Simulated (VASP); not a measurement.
**In2Te2O: single point with PBE**

In2Te2O:

```
CELL_PARAMETERS angstrom
4.43645 0.00000 0.00000
-2.21822 3.84208 0.00000
0.00000 0.00000 10.49734
ATOMIC_POSITIONS crystal
In 0.00000 0.00000 0.81232
In 0.00000 0.00000 0.18768
Te 0.33333 0.66667 0.31113
Te 0.66667 0.33333 0.68887
O 0.00000 0.00000 0.00000
```

The cell was generated, and may not be a known phase.

| Property | Result |
| --- | --- |
| Program | VASP 6.6.1 |
| Task | single point |
| Functional | PBE |
| Potentials or basis | VASP PAW PBE potentials, release 64 (In_d, Te, O) |
| Cutoff | 520 eV |
| k mesh | 6 × 6 × 4 |
| Occupations | gaussian, width 0.02 eV |
| Spin | no spin polarisation |

```json
{"Pressure": "0.1 GPa", "Largest force": "0.052 eV/Å", "Band gap on the k mesh": "1.07 eV"}
```

Forces on the atoms (eV/Å):
```
In   0.000  0.000 -0.052
In   0.000  0.000  0.052
Te   0.000  0.000  0.014
Te   0.000  0.000 -0.014
O    0.000  0.000  0.000
```

Stress tensor (GPa, compression positive):
```
-0.01  0.00  0.00
 0.00 -0.01  0.00
 0.00  0.00  0.24
```

Levels at points of the mesh, in eV from the valence-band top:
```
           k point  band 19  band 20  band 21  band 22  band 23  band 24  band 25  band 26
(0.00, 0.00, 0.00)    -0.31    -0.31     0.00     0.00     1.07     1.97     4.02     4.67
(0.50, 0.00, 0.00)    -1.18    -1.17    -0.42    -0.38     1.94     2.38     3.31     4.71
(0.00, 0.00, 0.50)    -0.27    -0.27    -0.05    -0.05     1.55     1.78     4.23     4.75
(0.50, 0.00, 0.50)    -1.27    -1.27    -0.33    -0.31     1.61     2.61     3.75     3.94
```

Wall time 4.6 min on 1 thread of Intel Xeon 8259CL (shared host), peak memory 0.35 GiB.

Caveat: spin-orbit coupling is left out, which moves the levels of the heavy elements; this functional lacks dispersion, which binds layers or chains, so the pressure and a relaxed spacing across them are unreliable. A k mesh can miss the band edges.
